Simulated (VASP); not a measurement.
# InP in VASP: single point with PBE+D3(BJ)

Aim: the single point of InP with PBE+D3(BJ).

Everything below comes from runs of VASP 6.6.1. Logs are shortened: lines on timing, memory, paths and dates and some standing lists are left out, and cuts for length are marked.

## 1. The cell of the first run

The cell holds a slab with vacuum, 4 atoms: a = 4.201 Å, b = 4.201 Å, c = 34.639 Å, α = 90.00°, β = 90.00°, γ = 120.00°.

## 2. Single point, PBE+D3(BJ)

INCAR reads:

```
SYSTEM = InP
PREC     = Accurate       ! precision mode
ENCUT    = 400            ! plane-wave cutoff, eV
EDIFF    = 1E-6           ! SCF threshold, eV
ISMEAR   = 0              ! smearing method
SIGMA    = 0.02           ! smearing width, eV
LREAL    = .FALSE.        ! projectors in reciprocal space
LASPH    = .TRUE.         ! aspherical terms in the spheres
NELM     = 120            ! most SCF steps
ALGO     = Normal         ! electronic algorithm
ISIF     = 2              ! what is computed and relaxed
LWAVE    = .FALSE.        ! write WAVECAR
LCHARG   = .FALSE.        ! write CHGCAR
LDIPOL   = .TRUE.       
IDIPOL   = 3            
DIPOL    = 0.5 0.5 0.500
GGA      = PE             ! functional
IVDW     = 12             ! dispersion correction
NBANDS   = 26             ! bands
GGA_COMPAT= .FALSE.      
NELMDL   = -8
```

KPOINTS reads:

```
regular mesh
0
G
  6 6 1
  0 0 0
```

POSCAR reads:

```
InP
1.0
    4.2011630764      0.0000000000      0.0000000000
   -2.1005815382      3.6383139496      0.0000000000
    0.0000000000      0.0000000000     34.6390455415
In P
2 2
Direct
    0.3333333333      0.6666666667      0.4682534211
    0.6666666667      0.3333333333      0.5317465227
    0.6666666667      0.3333333333      0.4471889557
    0.3333333333      0.6666666667      0.5528111006
```

Potentials or basis: VASP PAW PBE potentials, release 64 (In_d, P).

On the command line:

```bash
$ cat potpaw_PBE.64/In_d/POTCAR potpaw_PBE.64/P/POTCAR > POTCAR
$ mpirun -np 1 vasp_std > vasp.out
```

OUTCAR:

```text
SYSTEM = InP
   PREC = Accurate
   ENCUT = 400
   EDIFF = 1E-6
   ISMEAR = 0
   LREAL = .FALSE.
   LASPH = .TRUE.
   NELM = 120
   ISIF = 2
   GGA = PE
   IVDW = 12
   NELMDL = -8
 IVDW          = 12

 ion  position               nearest neighbor table
   1  0.333  0.667  0.468-   3 2.53   3 2.53   3 2.53   4 2.93   2 3.27   2 3.27   2 3.27
   2  0.667  0.333  0.532-   4 2.53   4 2.53   4 2.53   3 2.93   1 3.27   1 3.27   1 3.27
   3  0.667  0.333  0.447-   1 2.53   1 2.53   1 2.53   2 2.93
   4  0.333  0.667  0.553-   2 2.53   2 2.53   2 2.53   1 2.93

  LATTYP: Found a hexagonal cell.
 ALAT       =     4.2011630764
 C/A-ratio  =     8.2451085358

  Lattice vectors:

 A1 = (   4.2011630764,   0.0000000000,   0.0000000000)
 A2 = (  -2.1005815382,   3.6383139496,   0.0000000000)
 A3 = (   0.0000000000,   0.0000000000,  34.6390455415)

Analysis of symmetry for initial positions (statically):
=====================================================================
 Subroutine PRICEL returns:
 Original cell was already a primitive cell.

 Routine SETGRP: Setting up the symmetry group for a
 hexagonal supercell.

 Subroutine GETGRP returns: Found 12 space group operations
 (whereof 12 operations were pure point group operations)
 out of a pool of 24 trial point group operations.

The static configuration has the point symmetry D_3d.

Analysis of symmetry for dynamics (positions and initial velocities):
=====================================================================
 Subroutine PRICEL returns:
 Original cell was already a primitive cell.

 Routine SETGRP: Setting up the symmetry group for a
 hexagonal supercell.

 Subroutine GETGRP returns: Found 12 space group operations
 (whereof 12 operations were pure point group operations)
 out of a pool of 24 trial point group operations.

The dynamic configuration has the point symmetry D_3d.

 Subroutine INISYM returns: Found 12 space group operations
 (whereof 12 operations are pure point group operations),
 and found     1 'primitive' translations

----------------------------------------------------------------------------------------

                                     Primitive cell

  volume of cell :     529.4630

  direct lattice vectors                    reciprocal lattice vectors
     4.201163076  0.000000000  0.000000000     0.238029322  0.137426293  0.000000000
    -2.100581538  3.638313950  0.000000000     0.000000000  0.274852587  0.000000000
     0.000000000  0.000000000 34.639045542     0.000000000  0.000000000  0.028869156

  length of vectors
     4.201163076  4.201163076 34.639045542     0.274852587  0.274852587  0.028869156

  position of ions in fractional coordinates (direct lattice)
     0.333333333  0.666666667  0.468253421
     0.666666667  0.333333333  0.531746523
     0.666666667  0.333333333  0.447188956
     0.333333333  0.666666667  0.552811101

  ion indices of the primitive-cell ions
   primitive index   ion index
                 1           1
                 2           2
                 3           3
                 4           4

----------------------------------------------------------------------------------------

 KPOINTS: regular mesh

Automatic generation of k-mesh.
 Grid dimensions read from file:
 generate k-points for:    6    6    1

 Generating k-lattice:

  Cartesian coordinates                     Fractional coordinates (reciprocal lattice)
     0.039671554  0.022904382  0.000000000     0.166666667 -0.000000000  0.000000000
     0.000000000  0.045808764  0.000000000     0.000000000  0.166666667  0.000000000
     0.000000000  0.000000000  0.028869156     0.000000000  0.000000000  1.000000000

  Length of vectors
     0.045808764  0.045808764  0.028869156

  Shift w.r.t. Gamma in fractional coordinates (k-lattice)
     0.000000000  0.000000000  0.000000000

 Subroutine IBZKPT returns following result:
 ===========================================

 Found      7 irreducible k-points:

 Following reciprocal coordinates:
            Coordinates               Weight
  0.000000  0.000000  0.000000      1.000000
  0.166667  0.000000  0.000000      6.000000
  0.333333  0.000000  0.000000      6.000000
  0.500000  0.000000  0.000000      3.000000
  0.166667  0.166667  0.000000      6.000000
  0.333333  0.166667  0.000000     12.000000
  0.333333  0.333333  0.000000      2.000000
   k-points           NKPTS =      7   k-points in BZ     NKDIM =      7   number of bands    NBANDS=     26
   number of dos      NEDOS =    301   number of ions     NIONS =      4
   total plane-waves  NPLWV = 188160
   dimension x,y,z NGX =    28 NGY =   28 NGZ =  240
   dimension x,y,z NGXF=    56 NGYF=   56 NGZF=  480
   ions per type =               2   2
   NGX,Y,Z   is equivalent  to a cutoff of  11.08, 11.08, 11.52 a.u.
   NGXF,Y,Z  is equivalent  to a cutoff of  22.16, 22.16, 23.04 a.u.
 SYSTEM =  InP
   PREC   = accura    normal or accurate (medium, high low for compatibility)
   ISTART =      0    job   : 0-new  1-cont  2-samecut
   ICHARG =      2    charge: 1-file 2-atom 10-const
   ISPIN  =      1    spin polarized calculation?
   LNONCOLLINEAR =      F non collinear calculations
   LSORBIT =      F    spin-orbit coupling
   LASPH  =      T    aspherical Exc in radial PAW
   ENCUT  =  400.0 eV  29.40 Ry    5.42 a.u.   6.85  6.85 56.49*2*pi/ulx,y,z
   NELM   =    120;   NELMIN=  2; NELMDL= -8     # of ELM steps
   EDIFF  = 0.1E-05   stopping-criterion for ELM
   LREAL  =      F    real-space projection
   EDIFFG = 0.1E-04   stopping-criterion for IOM
   NSW    =      0    number of steps for IOM
   IBRION =     -1    ionic relax: 0-MD 1-quasi-New 2-CG
   NFREE  =      0    steps in history (QN), initial steepest desc. (CG)
   ISIF   =      2    stress and relaxation
   ISYM   =      2    0-nonsym 1-usesym 2-fastsym
   POTIM  = 0.5000    time-step for ionic-motion
   TEBEG  =    0.0;   TEEND  =   0.0 temperature during run
   PSTRESS=    0.0 pullay stress
   NELECT =      36.0000    total number of electrons
   NUPDOWN=      -1.0000    fix difference up-down
   EMIN   =  10.00;   EMAX   =-10.00  energy-range for DOS
   EFERMI =   0.00;   METHOD = LEGACY
   ISMEAR =     0;   SIGMA  =   0.02  broadening in eV -4-tet -1-fermi 0-gaus
   EFERMI_NEDOS =   21; number of points for ismear=-14 and -15
   IALGO  =     38    algorithm
   IMIX   =      4    mixing-type and parameters
     AMIX     =   0.40;   BMIX     =  1.00
     AMIX_MAG =   1.60;   BMIX_MAG =  1.00
  volume/ion in A,a.u.               =     132.37       893.25
  Fermi-wavevector in a.u.,A,eV,Ry     =   0.668186  1.262688  6.074621  0.446472
  Thomas-Fermi vector in A             =   1.743020
   LORBIT       =      0    0 simple, 1 ext, 2 COOP (PROOUT), +10 PAW based schemes
   GGA     = PE    functional components
   LHFCALC =     F    Hartree Fock is set to
   AEXX    =    0.0000 exact exchange contribution
   IVDW    =    12    specifies the selected vdW correction
   LEPSILON=     F    determine dielectric tensor
   LRPA    =     F    only Hartree local field effects (RPA)
 non-spin polarized calculation
 Gauss-broadening in eV      SIGMA  =   0.02
  energy-cutoff  :      400.00
  volume of cell :      529.46
 maximum number of plane-waves:      9675
 NGX is ok and might be reduce to    28
   NGX = 13   NGY = 13   NGZ =113

 number of electron      36.0000006 magnetization

 dipolmoment           0.000000      0.000000      0.000001 electrons x Angstroem

 Free energy of the ion-electron system (eV)
  ---------------------------------------------------
  ext. energy  EPLUGINS =         0.00000000
  ---------------------------------------------------
  free energy    TOTEN  =       -15.71056483 eV

  energy without entropy =      -15.71056483  energy(sigma->0) =      -15.71056483

 E-fermi :  -3.4391     XC(G=0):  -2.1007

 val. band max:       -3.5437755246   @ k =   0.0000   0.0000   0.0000
 cond. band min:      -3.1426399077   @ k =   0.0000   0.0000   0.0000
 fundamental gap:      0.4011356169
 Fermi energy:        -3.4391293215

 k-point     1 :       0.0000    0.0000    0.0000
  band No.  band energies     occupation
      1     -17.8631      2.00000
      2     -17.7403      2.00000
      3     -17.7403      2.00000
      4     -17.7132      2.00000
      5     -17.7132      2.00000
      6     -17.6134      2.00000
[... 18 lines left out ...]
     25       1.1514      0.00000
     26       1.4715      0.00000

 k-point     2 :       0.1667    0.0000    0.0000
  band No.  band energies     occupation
      1     -17.8603      2.00000
      2     -17.7595      2.00000
      3     -17.7186      2.00000
      4     -17.7048      2.00000
      5     -17.6947      2.00000
      6     -17.6209      2.00000
[... 18 lines left out ...]
     25       1.8888      0.00000
     26       1.9477      0.00000

 k-point     3 :       0.3333    0.0000    0.0000
  band No.  band energies     occupation
      1     -17.8778      2.00000
      2     -17.7664      2.00000
      3     -17.7017      2.00000
      4     -17.6758      2.00000
      5     -17.6644      2.00000
      6     -17.6076      2.00000
[... 18 lines left out ...]
     25       2.7347      0.00000
     26       3.2309      0.00000

 k-point     4 :       0.5000    0.0000    0.0000
  band No.  band energies     occupation
      1     -17.8946      2.00000
      2     -17.7563      2.00000
      3     -17.7028      2.00000
      4     -17.6849      2.00000
      5     -17.6225      2.00000
      6     -17.6113      2.00000
[... 18 lines left out ...]
     25       3.5147      0.00000
     26       3.8422      0.00000

 k-point     5 :       0.1667    0.1667    0.0000
  band No.  band energies     occupation
      1     -17.8566      2.00000
      2     -17.7866      2.00000
      3     -17.7008      2.00000
      4     -17.6921      2.00000
      5     -17.6519      2.00000
      6     -17.6208      2.00000
[... 18 lines left out ...]
     25       2.0953      0.00000
     26       2.5922      0.00000

 k-point     6 :       0.3333    0.1667    0.0000
  band No.  band energies     occupation
      1     -17.8642      2.00000
      2     -17.7835      2.00000
      3     -17.7113      2.00000
      4     -17.6702      2.00000
      5     -17.6305      2.00000
      6     -17.6103      2.00000
[... 18 lines left out ...]
     25       3.3150      0.00000
     26       3.5891      0.00000

 k-point     7 :       0.3333    0.3333    0.0000
  band No.  band energies     occupation
      1     -17.8176      2.00000
      2     -17.8176      2.00000
      3     -17.7266      2.00000
      4     -17.6434      2.00000
      5     -17.6346      2.00000
      6     -17.6346      2.00000
[... 18 lines left out ...]
     25       3.4686      0.00000
     26       3.9332      0.00000

------------------------ aborting loop because EDIFF is reached ----------------------------------------

 vacuum level on the upper side and lower side of the slab       (xc-potential included)        -0.011        -0.011

 Edisp (eV)   -0.86668

 E8    (eV) :    -0.4055

  FORCE on cell =-STRESS in cart. coord.  units (eV):
  Direction    XX          YY          ZZ          XY          YZ          ZX
  --------------------------------------------------------------------------------------
  -------------------------------------------------------------------------------------
  Total       0.58474     0.58474    -0.04322     0.00000    -0.00000     0.00000
  in kB       1.76945     1.76945    -0.13079     0.00000    -0.00000     0.00000
  external pressure =        1.14 kB  Pullay stress =        0.00 kB

 VOLUME and BASIS-vectors are now :
 -----------------------------------------------------------------------------
  energy-cutoff  :      400.00
  volume of cell :      529.46
      direct lattice vectors                 reciprocal lattice vectors
     4.201163076  0.000000000  0.000000000     0.238029322  0.137426293  0.000000000
    -2.100581538  3.638313950  0.000000000     0.000000000  0.274852587  0.000000000
     0.000000000  0.000000000 34.639045542     0.000000000  0.000000000  0.028869156

 POSITION                                       TOTAL-FORCE (eV/Angst)
 -----------------------------------------------------------------------------------
     -0.00000      2.42554     16.21985         0.000000      0.000000     -0.000848
      2.10058      1.21277     18.41919        -0.000000     -0.000000      0.000848
      2.10058      1.21277     15.49020        -0.000000      0.000000      0.001267
     -0.00000      2.42554     19.14885         0.000000     -0.000000     -0.001267
 -----------------------------------------------------------------------------------
    total drift:                                0.000000     -0.000000      0.000472

  FREE ENERGIE OF THE ION-ELECTRON SYSTEM (eV)
  ---------------------------------------------------
  free  energy   TOTEN  =       -16.5772467368 eV

  energy  without entropy=      -16.5772467368  energy(sigma->0) =      -16.57724674

 vacuum level on the upper side and lower side of the slab         1.991         1.991
```

It took 2.2 min on 1 thread of Intel Xeon 8481C, shared host; peak memory 0.47 GiB.

Results:

```
Free energy                : -16.5772 eV
Band gap on the k mesh     : 0.40 eV
Dispersion energy per atom : -0.217 eV
```

Caveat: semilocal functionals underestimate gaps, and a narrow one can read as zero; spin-orbit coupling is left out, which moves the levels of the heavy elements.
